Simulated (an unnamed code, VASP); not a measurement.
# Al3GaAs4 in VASP and in the unnamed code

File INCAR:

```
PREC = Accurate
ENCUT = 600
EDIFF = 1E-6
ISMEAR = 0
SIGMA = 0.1
LREAL = False
LASPH = True
NELM = 60
ALGO = Normal
ISIF = 3
LWAVE = False
LCHARG = False
GGA = PE
IBRION = 2
NSW = 90
EDIFFG = -0.04
```

The input KPOINTS:

```
regular mesh
0
Gamma
  4 4 2
```

Contents of POSCAR:

```
Al3GaAs4
1.0
    3.8458615300      0.0000000000      0.0000000000
    0.0000000000      3.8458615300      0.0000000000
    0.0000000000      0.0000000000     10.8777390600
Al Ga As
3 1 4
Direct
    0.0000000000      0.0000000000      0.7500000000
    0.5000000000      0.5000000000      0.0000000000
    0.0000000000      0.0000000000      0.2500000000
    0.5000000000      0.5000000000      0.5000000000
    0.5000000000      0.0000000000      0.8750000000
    0.0000000000      0.5000000000      0.1250000000
    0.5000000000      0.0000000000      0.3750000000
    0.0000000000      0.5000000000      0.6250000000
```

Input for the unnamed code:

```yaml
crystal:
  lattice:
    - [3.84586153, 0.0, 0.0]
    - [0.0, 3.84586153, 0.0]
    - [0.0, 0.0, 10.87773906]
  atoms:
    - { symbol: Al, position: [0.0, 0.0, 0.75] }
    - { symbol: Al, position: [0.5, 0.5, 0.0] }
    - { symbol: Al, position: [0.0, 0.0, 0.25] }
    - { symbol: Ga, position: [0.5, 0.5, 0.5] }
    - { symbol: As, position: [0.5, 0.0, 0.875] }
    - { symbol: As, position: [0.0, 0.5, 0.125] }
    - { symbol: As, position: [0.5, 0.0, 0.375] }
    - { symbol: As, position: [0.0, 0.5, 0.625] }
basis:
  ecutwfc: 420
kpoints:
  mp_grid: { grid: [4, 4, 2] }
hamiltonian:
  xc: pbe
scf:
  occupations: { method: gaussian, width: 0.1 }
  lower_state_search: "off"
output:
  forces: true
  stress: true
  eigenvalues: true
relax:
  adjacent_minimum: "off"
  f_tol: 0.04
  max_steps: 70
  cell: { stress_tol: 0.4 }
```

Alike in both runs: task relaxation of cell and atoms; functional PBE; k mesh 4 × 4 × 2; occupations gaussian, width 0.1 eV; no spin polarisation.

```csv
,VASP,unnamed code
version,VASP 6.6.1,unnamed code
potentials or method,"VASP PAW PBE potentials, release 64 (Al, Ga_d, As), cutoff 600 eV","scalar-relativistic, plane waves, PAW"
valence electrons in the cell,42,82
```

The unnamed code gave:

- gap on the k mesh at the Fermi level, each at its own relaxed structure (eV): 1.23
- relaxed volume (Å³/atom): 23.53
- relaxed length of the cell vector where the two differ most in proportion (Å): 11.341

Task: Estimate VASP's values.

Result: gap on the k mesh at the Fermi level, each at its own relaxed structure (eV): 1.21; relaxed volume (Å³/atom): 23.63; relaxed length of the cell vector where the two differ most in proportion (Å): 11.364.

VASP's potentials hold 42 valence electrons a cell and the unnamed code's 82, so a difference there can come from the potentials and not from the codes.

Noted on VASP's run: the volume moved by over 15 %.

Run times:

|  | VASP | unnamed code |
| --- | --- | --- |
| wall time | not given | 52 s |
| run on | 1 core | 1 thread |
| processor | Intel Xeon Platinum 8488C (Sapphire Rapids) | Arm Neoverse V1 |
| launch command | `mpirun -np 1 vasp_std > vasp.out` | `dft run input.yaml --threads 1 --pin off --max-ram 2560MiB --backend cpu --events-out ev --progress --plain --runs-dir out` |

Each run was timed once on a host shared with other jobs, which can slow it. The unnamed code's time covers its whole relaxation, of 5 steps. The unnamed code was a development build.
